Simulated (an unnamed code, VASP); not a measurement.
**WC in VASP and in the unnamed code**

```xyz
2
Lattice="2.9005 0.0000 0.0000 -1.4503 2.5119 0.0000 0.0000 0.0000 2.8290" Properties=species:S:1:pos:R:3 pbc="T T T"
W    -0.1591   -0.1591    0.0000
C     1.4503    0.8373    1.4145
```

Alike in both runs: task single point; functional PBE; k mesh 18 × 18 × 16; occupations gaussian, width 0.15 eV; no spin polarisation.

|  | VASP | unnamed code |
| --- | --- | --- |
| version | VASP 6.6.1 | unnamed code |
| potentials or method | VASP PAW PBE potentials, release 64 (W_sv, C) | scalar-relativistic, plane waves, PAW |
| plane-wave cutoff (eV) | 520 | 420 |
| valence electrons in the cell | 18 | 18 |

The unnamed code gave:

* gap on the k mesh at the Fermi level (eV): none
* pressure (GPa): 15.6
* traceless stress, the component that is largest in VASP (GPa): -8.94
* rms of the force components (eV/Å): 1.812

**Question.** What did VASP give for the same quantities?

**Answer.** gap on the k mesh at the Fermi level (eV): none; pressure (GPa): 16.8; traceless stress, the component that is largest in VASP (GPa): -9.21; rms of the force components (eV/Å): 1.818.

Atom by atom the forces differ by 0.007 eV/Å (rms over components). A gap of «none» marks a metal or a gap that the smearing closes. The functional is the same, so the differences come from potentials, cutoffs and numerics.

Spin-orbit coupling is off throughout.

How long it took:

|  | VASP | unnamed code |
| --- | --- | --- |
| wall time | not given | 32 s |
| run on | 1 core | 1 thread |
| processor | Intel Xeon 6975P-C (Granite Rapids) | Intel Xeon Platinum 8488C (Sapphire Rapids) |
| launch command | `mpirun -np 1 vasp_std > vasp.out` | `dft run input.yaml --threads 1 --pin off --max-ram 2560MiB --backend cpu --events-out ev --progress --plain --runs-dir out` |

Each time is that of a single run on a host shared with other jobs, which can slow it. A run may also have computed things that aren't shown. The unnamed code was a development build.
